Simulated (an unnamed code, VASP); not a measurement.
**GeSO: VASP beside the unnamed code**

```xyz
3
Lattice="3.1581 0.0000 0.0000 -1.5791 2.7350 0.0000 0.0000 0.0000 28.6527" Properties=species:S:1:pos:R:3 pbc="T T T"
Ge    0.0000    0.0000    9.1695
O     0.0000    1.8234   10.0763
S     1.5791    0.9117    7.7542
```

Alike in both runs: task single point; functional r2SCAN; k mesh 12 × 12 × 1; no spin polarisation.

|  | VASP | unnamed code |
| --- | --- | --- |
| version | VASP 6.6.1 | unnamed code |
| potentials or method | VASP PAW PBE potentials, release 64 (Ge_d, O, S) | plane waves, PAW |
| plane-wave cutoff (eV) | 520 | 500 |
| occupations | gaussian, width 0.01 eV | fixed |
| valence electrons in the cell | 26 | 26 |

The unnamed code gave:

| Property | Result |
| --- | --- |
| gap on the k mesh at the Fermi level (eV) | 1.05 |
| rms of the force components (eV/Å) | 0.001 |

Task: Estimate VASP's values.

Result: gap on the k mesh at the Fermi level (eV): 1.03; rms of the force components (eV/Å): 0.017.

VASP's potentials were made for PBE, not for r2SCAN. Atom by atom the forces differ by 0.016 eV/Å (rms over components).

Run times:

|  | VASP | unnamed code |
| --- | --- | --- |
| wall time | not given | 15 s |
| run on | 1 core | 2 threads |
| processor | Intel Xeon Platinum 8488C (Sapphire Rapids) | Arm Neoverse V1 |
| launch command | `mpirun -np 1 vasp_std > vasp.out` | `dft run input.yaml --threads 2 --pin off --max-ram 2764MiB --backend cpu --events-out ev --progress --plain --runs-dir out` |

Each run was timed once on a shared host, so it is rough. A run may also have computed things that aren't shown. The unnamed code was a development build.
